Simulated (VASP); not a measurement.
A run of VASP 6.6.1:

The input INCAR:

```
SYSTEM = HgTe
  PREC = Accurate
  ENCUT = 500
  EDIFF = 1E-6
  ISMEAR = 0
  SIGMA = 0.01
  LREAL = .False.
  LASPH = .True.
  NELM = 120
  ALGO = Normal
  ISIF = 2
  LWAVE = .False.
  LCHARG = .False.
  GGA = PS
  IVDW = 13
  NBANDS = 36
  GGA_COMPAT = .False.
```

The input KPOINTS:

```
regular mesh
0
Gamma
  4 4 2
  0 0 0
```

The input POSCAR:

```
HgTe
1.0
    4.7764122007      0.0000000000      0.0000000000
   -2.3882061004      4.1364937161      0.0000000000
    0.0000000000      0.0000000000     10.6940414866
Hg Te
3 3
Direct
    0.3161420000      0.3161420000      0.0000000000
    0.0000000000      0.6838580000      0.6666666667
    0.6838580000      0.0000000000      0.3333333333
    0.4855710000      0.4855710000      0.5000000000
    0.0000000000      0.5144290000      0.1666666667
    0.5144290000      0.0000000000      0.8333333333
```

Potentials or basis: VASP PAW PBE potentials, release 64 (Hg, Te).

Command:

```console
$ cat potpaw_PBE.64/Hg/POTCAR potpaw_PBE.64/Te/POTCAR > POTCAR
$ mpirun -np 1 vasp_std > vasp.out
```

Hardware: 1 thread of Intel Xeon 8481C, with other jobs on the host.

How long does it take, and how much memory?

It took 67 s on 1 thread of Intel Xeon 8481C (shared host), peak memory 0.32 GiB. Counts: scf iterations 13, k points 8.
